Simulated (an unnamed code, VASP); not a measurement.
# Two plane-wave programs on Re

```
Re
1.0
     2.50517    0.00000    0.00000
     0.00000    2.50517    0.00000
     0.00000    0.00000    2.50517
Re
1
Direct
  0.00000 0.00000 0.00000
```

Alike in both runs: task single point; functional LDA; k mesh 14 × 14 × 14; occupations fermi-dirac, width 0.1 eV; no spin polarisation.

|  | VASP | unnamed code |
| --- | --- | --- |
| version | VASP 6.6.1 | unnamed code |
| potentials or method | VASP PAW LDA potentials, release 64 (Re), cutoff 520 eV | plane waves (420 eV) with PAW, scalar-relativistic |
| valence electrons in the cell | 7 | 15 |

```tsv
	VASP	unnamed code	unnamed code less VASP
pressure (GPa)	12.5	12.5	-0.09
```

LDA's correlation is that of Perdew and Zunger in VASP and of Perdew and Wang (1992) in the unnamed code. VASP's potentials hold 7 valence electrons a cell and the unnamed code's 15, so a difference there can come from the potentials and not from the codes.

Neither program's run includes spin-orbit coupling.

Run times:

|  | VASP | unnamed code |
| --- | --- | --- |
| wall time | not given | 0.91 s |
| run on | 1 core | 2 threads |
| processor | Intel Xeon 8259CL | Arm Neoverse V1 |
| launch command | `mpirun -np 1 vasp_std > vasp.out` | not recorded |

Each run was timed once on a host shared with other jobs, which can slow it. A time includes anything else that the run computed. The unnamed code was a development build.
